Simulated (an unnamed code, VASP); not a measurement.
Au3Br2 in VASP and in the unnamed code

INCAR

```
SYSTEM = Au3Br2
PREC     = Accurate       ! precision mode
ENCUT    = 600            ! plane-wave cutoff, eV
EDIFF    = 1E-6           ! SCF threshold, eV
ISMEAR   = 0              ! smearing method
SIGMA    = 0.1            ! smearing width, eV
LREAL    = .FALSE.        ! projectors in reciprocal space
LASPH    = .TRUE.         ! aspherical terms in the spheres
NELM     = 60             ! most SCF steps
ALGO     = Normal         ! electronic algorithm
ISIF     = 3              ! what is computed and relaxed
LWAVE    = .FALSE.        ! write WAVECAR
LCHARG   = .FALSE.        ! write CHGCAR
GGA      = PE             ! functional
IBRION   = 2              ! ionic algorithm
NSW      = 100            ! ionic steps
EDIFFG   = -0.01          ! ionic threshold
```

KPOINTS

```
Automatic mesh
0
G
  12 12 4
  0 0 0
```

POSCAR

```
Au3Br2
1.0
    3.7813402247      0.0000000000      0.0000000000
   -1.8906701123      3.2747366949      0.0000000000
    0.0000000000      0.0000000000      9.4347013855
Au Br
3 2
Direct
    0.0000000000      0.0000000000      0.0000000000
    0.3333333333      0.6666666667      0.5887650250
    0.6666666667      0.3333333333      0.4112349750
    0.3333333333      0.6666666667      0.1926772049
    0.6666666667      0.3333333333      0.8073227951
```

Input for the unnamed code:

```yaml
crystal:
  lattice:
    - [3.7813402247, 0.0, 0.0]
    - [-1.8906701123, 3.2747366949, 0.0]
    - [0.0, 0.0, 9.4347013855]
  atoms:
    - { symbol: Au, position: [0.0, 0.0, 0.0] }
    - { symbol: Au, position: [0.3333333333, 0.6666666667, 0.588765025] }
    - { symbol: Au, position: [0.6666666667, 0.3333333333, 0.411234975] }
    - { symbol: Br, position: [0.3333333333, 0.6666666667, 0.1926772049] }
    - { symbol: Br, position: [0.6666666667, 0.3333333333, 0.8073227951] }
basis:
  ecutwfc: 420
kpoints:
  mp_grid: { grid: [12, 12, 4] }
hamiltonian:
  xc: pbe
scf:
  occupations: { method: gaussian, width: 0.1 }
output:
  forces: true
  stress: true
  eigenvalues: true
relax:
  adjacent_minimum: "off"
  f_tol: 0.01
  max_steps: 80
  cell: { stress_tol: 0.05 }
```

Alike in both runs: task relaxation of cell and atoms; functional PBE; k mesh 12 × 12 × 4; occupations gaussian, width 0.1 eV; no spin polarisation.

|  | VASP | unnamed code |
| --- | --- | --- |
| version | VASP 6.6.1 | unnamed code |
| potentials or method | VASP PAW PBE potentials, release 64 (Au, Br) | scalar-relativistic, plane waves, PAW |
| plane-wave cutoff (eV) | 600 | 420 |
| valence electrons in the cell | 47 | 71 |

```csv
,VASP,unnamed code,unnamed code less VASP
"gap on the k mesh at the Fermi level, each at its own relaxed structure (eV)",none,none,-
relaxed volume (Å³/atom),23.22,23.23,+0.005
relaxed length of the cell vector where the two differ most in proportion (Å),9.572,9.585,+0.0132
```

A gap of «none» marks a metal or a gap that the smearing closes. VASP's potentials hold 47 valence electrons a cell and the unnamed code's 71, so a difference there can come from the potentials and not from the codes.

Spin-orbit coupling is off throughout.

How long it took:

|  | VASP | unnamed code |
| --- | --- | --- |
| wall time | not given | 68 s |
| run on | 1 core | 1 thread |
| processor | Intel Xeon Platinum 8488C (Sapphire Rapids) | Intel Xeon Platinum 8488C (Sapphire Rapids) |
| launch command | `mpirun -np 1 vasp_std > vasp.out` | `dft run input.yaml --threads 1 --pin off --max-ram 2560MiB --backend cpu --events-out ev --progress --plain --runs-dir out` |

Each time is that of a single run on a host shared with other jobs, which can slow it. The unnamed code's time covers its whole relaxation, of 5 steps. The unnamed code was a development build. These times show the scale of the cost.
